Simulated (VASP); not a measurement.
# TiO2 (I4_1/amd) in VASP: a series of runs

Runs on TiO2. Level: PBE. Tasks: single point.

All numbers are computed with VASP 6.6.1; they aren't measurements. Logs are shortened: lines on timing, memory, paths and dates and some standing lists are left out, and cuts for length are marked.

## (1) The cell of the first run

It takes space group I4_1/amd (No. 141, tetragonal). Conventional cell: a = 3.745 Å, b = 3.745 Å, c = 8.784 Å, α = 90.00°, β = 90.00°, γ = 90.00°. Within 2.5 Å of Ti (site symmetry -4m2) lie 6 O at 1.89 to 1.93 Å. Within 2.7 Å of O (site symmetry 2mm) lie 3 Ti at 1.89 to 1.93 Å and 6 O at 2.51 to 2.70 Å.

## (2) Single point, PBE (10.26 Å³/atom)

INCAR reads:

```
SYSTEM = TiO2
ALGO = Normal
EDIFF = 1E-7
ENCUT = 520
GGA = PE
ISIF = 2
ISMEAR = 0
LASPH = .TRUE.
LCHARG = .FALSE.
LREAL = .FALSE.
LWAVE = .FALSE.
NBANDS = 33
NELM = 100
PREC = Accurate
SIGMA = 0.02
```

KPOINTS reads:

```
k-points
0
G
  10 10 10
  0 0 0
```

POSCAR reads:

```
TiO2
1.0
   -1.8723136423      1.8723136423      4.3919925383
    1.8723136423     -1.8723136423      4.3919925383
    1.8723136423      1.8723136423     -4.3919925383
Ti O
2 4
Direct
    0.0000000000      0.0000000000      0.0000000000
    0.7500000000      0.2500000000      0.5000000000
    0.2201818427      0.2201818427      0.0000000000
    0.9701818427      0.4701818427      0.5000000000
    0.5298181573      0.0298181573      0.5000000000
    0.7798181573      0.7798181573      0.0000000000
```

Potentials or basis: VASP PAW PBE potentials, release 64 (Ti_sv, O).

Launch:

```bash
$ cat potpaw_PBE.64/Ti_sv/POTCAR potpaw_PBE.64/O/POTCAR > POTCAR
$ mpirun -np 1 vasp_std > vasp.out
```

OUTCAR:

```text
SYSTEM = TiO2
   EDIFF = 1E-7
   ENCUT = 520
   GGA = PE
   ISIF = 2
   ISMEAR = 0
   LASPH = .TRUE.
   LREAL = .FALSE.
   NELM = 100
   PREC = Accurate

 ion  position               nearest neighbor table
   1  0.000  0.000  0.000-   5 1.89   4 1.89   5 1.89   4 1.89   3 1.93   6 1.93   2 2.89   2 2.89
                             2 2.89   2 2.89
   2  0.750  0.250  0.500-   6 1.89   3 1.89   6 1.89   3 1.89   4 1.93   5 1.93   1 2.89   1 2.89
                             1 2.89   1 2.89
   3  0.220  0.220  0.000-   2 1.89   2 1.89   1 1.93
   4  0.970  0.470  0.500-   1 1.89   1 1.89   2 1.93
   5  0.530  0.030  0.500-   1 1.89   1 1.89   2 1.93
   6  0.780  0.780  0.000-   2 1.89   2 1.89   1 1.93

  LATTYP: Found a body centered tetragonal cell.
 ALAT       =     3.7446272846
 C/A-ratio  =     2.3457568428

  Lattice vectors:

 A1 = (  -1.8723136423,   1.8723136423,   4.3919925383)
 A2 = (   1.8723136423,  -1.8723136423,   4.3919925383)
 A3 = (   1.8723136423,   1.8723136423,  -4.3919925383)

Analysis of symmetry for initial positions (statically):
=====================================================================
 Subroutine PRICEL returns:
 Original cell was already a primitive cell.

 Routine SETGRP: Setting up the symmetry group for a
 body centered tetragonal supercell.

 Subroutine GETGRP returns: Found 16 space group operations
 (whereof  8 operations were pure point group operations)
 out of a pool of 16 trial point group operations.

The static configuration has the point symmetry D_2d.
 The point group associated with its full space group is D_4h.

Analysis of symmetry for dynamics (positions and initial velocities):
=====================================================================
 Subroutine PRICEL returns:
 Original cell was already a primitive cell.

 Routine SETGRP: Setting up the symmetry group for a
 body centered tetragonal supercell.

 Subroutine GETGRP returns: Found 16 space group operations
 (whereof  8 operations were pure point group operations)
 out of a pool of 16 trial point group operations.

The dynamic configuration has the point symmetry D_2d.
 The point group associated with its full space group is D_4h.

 Subroutine INISYM returns: Found 16 space group operations
 (whereof  8 operations are pure point group operations),
 and found     1 'primitive' translations

----------------------------------------------------------------------------------------

                                     Primitive cell

  volume of cell :      61.5855

  direct lattice vectors                    reciprocal lattice vectors
    -1.872313642  1.872313642  4.391992538     0.000000000  0.267049275  0.113843545
     1.872313642 -1.872313642  4.391992538     0.267049275  0.000000000  0.113843545
     1.872313642  1.872313642 -4.391992538     0.267049275  0.267049275  0.000000000

  length of vectors
     5.128422292  5.128422292  5.128422292     0.290302718  0.290302718  0.377664706

  position of ions in fractional coordinates (direct lattice)
     0.000000000  0.000000000  0.000000000
     0.750000000  0.250000000  0.500000000
     0.220181843  0.220181843  0.000000000
     0.970181843  0.470181843  0.500000000
     0.529818157  0.029818157  0.500000000
     0.779818157  0.779818157  0.000000000

  ion indices of the primitive-cell ions
   primitive index   ion index
                 1           1
                 2           2
                 3           3
                 4           4
                 5           5
                 6           6

----------------------------------------------------------------------------------------

 KPOINTS: k-points

Automatic generation of k-mesh.
 Grid dimensions read from file:
 generate k-points for:   10   10   10

 Generating k-lattice:

  Cartesian coordinates                     Fractional coordinates (reciprocal lattice)
     0.000000000  0.026704927  0.011384354     0.100000000  0.000000000  0.000000000
     0.026704927  0.000000000  0.011384354     0.000000000  0.100000000  0.000000000
     0.026704927  0.026704927  0.000000000     0.000000000  0.000000000  0.100000000

  Length of vectors
     0.029030272  0.029030272  0.037766471

  Shift w.r.t. Gamma in fractional coordinates (k-lattice)
     0.000000000  0.000000000  0.000000000

 Subroutine IBZKPT returns following result:
 ===========================================

 Found    102 irreducible k-points:

 Following reciprocal coordinates:
            Coordinates               Weight
  0.000000  0.000000  0.000000      1.000000
  0.100000 -0.000000  0.000000      8.000000
  0.200000 -0.000000  0.000000      8.000000
  0.300000  0.000000  0.000000      8.000000
  0.400000  0.000000 -0.000000      8.000000
  0.500000 -0.000000  0.000000      4.000000
[... 16 lines left out ...]
  0.300000  0.300000  0.000000      8.000000
  0.400000  0.300000  0.000000     16.000000
 [... further k-points ...]
   k-points           NKPTS =    102   k-points in BZ     NKDIM =    102   number of bands    NBANDS=     33
   number of dos      NEDOS =    301   number of ions     NIONS =      6
   total plane-waves  NPLWV =  64000
   dimension x,y,z NGX =    40 NGY =   40 NGZ =   40
   dimension x,y,z NGXF=    80 NGYF=   80 NGZF=   80
   ions per type =               2   4
   NGX,Y,Z   is equivalent  to a cutoff of  12.97, 12.97, 12.97 a.u.
   NGXF,Y,Z  is equivalent  to a cutoff of  25.93, 25.93, 25.93 a.u.
 SYSTEM =  TiO2
   PREC   = accura    normal or accurate (medium, high low for compatibility)
   ISTART =      0    job   : 0-new  1-cont  2-samecut
   ICHARG =      2    charge: 1-file 2-atom 10-const
   ISPIN  =      1    spin polarized calculation?
   LNONCOLLINEAR =      F non collinear calculations
   LSORBIT =      F    spin-orbit coupling
   LASPH  =      T    aspherical Exc in radial PAW
   ENCUT  =  520.0 eV  38.22 Ry    6.18 a.u.   9.54  9.54  9.54*2*pi/ulx,y,z
   NELM   =    100;   NELMIN=  2; NELMDL= -5     # of ELM steps
   EDIFF  = 0.1E-06   stopping-criterion for ELM
   LREAL  =      F    real-space projection
   EDIFFG = 0.1E-05   stopping-criterion for IOM
   NSW    =      0    number of steps for IOM
   IBRION =     -1    ionic relax: 0-MD 1-quasi-New 2-CG
   NFREE  =      0    steps in history (QN), initial steepest desc. (CG)
   ISIF   =      2    stress and relaxation
   ISYM   =      2    0-nonsym 1-usesym 2-fastsym
   POTIM  = 0.5000    time-step for ionic-motion
   TEBEG  =    0.0;   TEEND  =   0.0 temperature during run
   PSTRESS=    0.0 pullay stress
   NELECT =      48.0000    total number of electrons
   NUPDOWN=      -1.0000    fix difference up-down
   EMIN   =  10.00;   EMAX   =-10.00  energy-range for DOS
   EFERMI =   0.00;   METHOD = LEGACY
   ISMEAR =     0;   SIGMA  =   0.02  broadening in eV -4-tet -1-fermi 0-gaus
   EFERMI_NEDOS =   21; number of points for ismear=-14 and -15
   IALGO  =     38    algorithm
   IMIX   =      4    mixing-type and parameters
     AMIX     =   0.40;   BMIX     =  1.00
     AMIX_MAG =   1.60;   BMIX_MAG =  1.00
  volume/ion in A,a.u.               =      10.26        69.27
  Fermi-wavevector in a.u.,A,eV,Ry     =   1.506592  2.847046 30.882767  2.269819
  Thomas-Fermi vector in A             =   2.617289
   LORBIT       =      0    0 simple, 1 ext, 2 COOP (PROOUT), +10 PAW based schemes
   GGA     = PE    functional components
   LHFCALC =     F    Hartree Fock is set to
   AEXX    =    0.0000 exact exchange contribution
   IVDW    =     0    specifies the selected vdW correction
   LEPSILON=     F    determine dielectric tensor
   LRPA    =     F    only Hartree local field effects (RPA)
 non-spin polarized calculation
 Gauss-broadening in eV      SIGMA  =   0.02
  energy-cutoff  :      520.00
  volume of cell :       61.59
 maximum number of plane-waves:      1677
 NGX is ok and might be reduce to    40

 number of electron      48.0000006 magnetization

 Free energy of the ion-electron system (eV)
  ---------------------------------------------------
  ext. energy  EPLUGINS =         0.00000000
  ---------------------------------------------------
  free energy    TOTEN  =       -53.20235573 eV

  energy without entropy =      -53.20235573  energy(sigma->0) =      -53.20235573

 E-fermi :   4.7394     XC(G=0): -11.3277

 val. band max:        4.5266765301   @ k =   0.5000   0.5000   0.0000
 cond. band min:       6.3890878103   @ k =   0.0000   0.0000   0.0000
 fundamental gap:      1.8624112803
 Fermi energy:         4.7393632239

 k-point     1 :       0.0000    0.0000    0.0000
  band No.  band energies     occupation
      1     -51.7982      2.00000
      2     -51.6871      2.00000
      3     -28.3902      2.00000
      4     -28.0862      2.00000
      5     -28.0862      2.00000
      6     -27.9606      2.00000
[... 25 lines left out ...]
     32       9.9625      0.00000
     33      10.6801      0.00000

 k-point     2 :       0.1000   -0.0000    0.0000
  band No.  band energies     occupation
      1     -51.7959      2.00000
      2     -51.6889      2.00000
      3     -28.3879      2.00000
      4     -28.1049      2.00000
      5     -28.0880      2.00000
      6     -27.9663      2.00000
[... 25 lines left out ...]
     32      10.2058      0.00000
     33      10.7930      0.00000

 k-point     3 :       0.2000   -0.0000    0.0000
  band No.  band energies     occupation
      1     -51.7895      2.00000
      2     -51.6939      2.00000
      3     -28.3823      2.00000
      4     -28.1513      2.00000
      5     -28.0925      2.00000
      6     -27.9789      2.00000
[... 25 lines left out ...]
     32      10.3966      0.00000
     33      11.1343      0.00000

 k-point     4 :       0.3000    0.0000    0.0000
  band No.  band energies     occupation
      1     -51.7805      2.00000
      2     -51.7013      2.00000
      3     -28.3768      2.00000
      4     -28.2062      2.00000
      5     -28.0974      2.00000
      6     -27.9883      2.00000
[... 673 lines left out ...]
     32      11.2799      0.00000
     33      11.2819      0.00000

 k-point    23 :       0.3000    0.3000    0.0000
  band No.  band energies     occupation
      1     -51.7582      2.00000
      2     -51.7199      2.00000
      3     -28.3510      2.00000
      4     -28.2877      2.00000
      5     -28.1385      2.00000
      6     -28.0558      2.00000
[... 25 lines left out ...]
     32      11.6539      0.00000
     33      12.3843      0.00000

 k-point    24 :       0.4000    0.3000    0.0000
  band No.  band energies     occupation
      1     -51.7516      2.00000
      2     -51.7251      2.00000
      3     -28.3610      2.00000
      4     -28.3152      2.00000
      5     -28.1384      2.00000
      6     -28.0792      2.00000
[... 25 lines left out ...]
     32      11.6797      0.00000
     33      12.6672      0.00000

 [... further k-points ...]
[... 5 lines left out ...]
  --------------------------------------------------------------------------------------
  -------------------------------------------------------------------------------------
  Total       10.0200115     10.0200115     10.0446319      0.0000000      0.0000000      0.0000000
  in kB      260.6753795    260.6753795    261.3158904      0.0000000      0.0000000      0.0000000
  external PRESSURE =     260.8888832 kB  Pullay stress =       0.0000000 kB

 VOLUME and BASIS-vectors are now :
 -----------------------------------------------------------------------------
  energy-cutoff  :      520.00
  volume of cell :       61.59
      direct lattice vectors                 reciprocal lattice vectors
    -1.872313642  1.872313642  4.391992538     0.000000000  0.267049275  0.113843545
     1.872313642 -1.872313642  4.391992538     0.267049275  0.000000000  0.113843545
     1.872313642  1.872313642 -4.391992538     0.267049275  0.267049275  0.000000000

 POSITION                                       TOTAL-FORCE (eV/Angst)
 -----------------------------------------------------------------------------------
      0.00000      0.00000      0.00000         0.000000      0.000000     -0.000000
      0.00000      1.87231      2.19600         0.000000      0.000000     -0.000000
      0.00000      0.00000      1.93407         0.000000      0.000000      0.036336
      0.00000      1.87231      4.13007         0.000000      0.000000      0.036336
      0.00000      1.87231      0.26192        -0.000000     -0.000000     -0.036336
      0.00000      0.00000      6.84991        -0.000000     -0.000000     -0.036336
 -----------------------------------------------------------------------------------
    total drift:                                0.000000      0.000000     -0.000000

  FREE ENERGIE OF THE ION-ELECTRON SYSTEM (eV)
  ---------------------------------------------------
  free  energy   TOTEN  =       -53.2023557327 eV

  energy  without entropy=      -53.2023557327  energy(sigma->0) =      -53.20235573
```

Wall time 3.6 min (1 thread of AMD EPYC 9R45 (Zen 5), shared host); peak memory 0.31 GiB.

What came out:

```
Free energy            : -53.2024 eV
Pressure               : 26.1 GPa
Largest force          : 0.036 eV/Å
Band gap on the k mesh : 1.86 eV (least direct gap 2.47 eV)
```

Forces on the atoms (eV/Å):
```
Ti   0.000  0.000  0.000
Ti   0.000  0.000  0.000
O    0.000  0.000  0.036
O    0.000  0.000  0.036
O    0.000  0.000 -0.036
O    0.000  0.000 -0.036
```

Caveat: the cell stands under pressure. A k mesh can miss the band edges.

[end of part 1 of 3]
